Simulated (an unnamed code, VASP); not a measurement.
**PtS2: VASP beside the unnamed code**

```
CELL_PARAMETERS angstrom
3.55990 0.00000 0.00000
-1.77995 3.08297 0.00000
0.00000 0.00000 7.08242
ATOMIC_POSITIONS crystal
Pt 0.00000 0.00000 0.00000
S 0.33333 0.66667 0.18895
S 0.66667 0.33333 0.81105
```

Alike in both runs: task relaxation of the atoms; functional PBE; k mesh 12 × 12 × 6; occupations gaussian, width 0.05 eV; no spin polarisation.

```csv
,VASP,unnamed code
version,VASP 6.6.1,unnamed code
potentials or method,"VASP PAW PBE potentials, release 64 (Pt, S)","scalar-relativistic, plane waves, PAW"
plane-wave cutoff (eV),520,420
valence electrons in the cell,22,30
```

```tsv
	VASP	unnamed code	unnamed code less VASP
gap on the k mesh at the Fermi level, each at its own relaxed structure (eV)	1.63	1.62	-0.006
```

VASP's potentials hold 22 valence electrons a cell and the unnamed code's 30, so a difference there can come from the potentials and not from the codes. The unnamed code's warnings: stress scf threshold loose.

Spin-orbit coupling is off throughout.

Cost of the runs:

- unnamed code: 55 s of wall time on 1 thread of an Arm Neoverse N1, started by `dft run input.yaml --threads 1 --pin off --max-ram 2048MiB --backend cpu --events-out ev --progress --plain --runs-dir out`.

Each run was timed once on a host shared with other jobs, which can slow it. The unnamed code's time covers its whole relaxation, of 4 steps. The unnamed code was a development build.
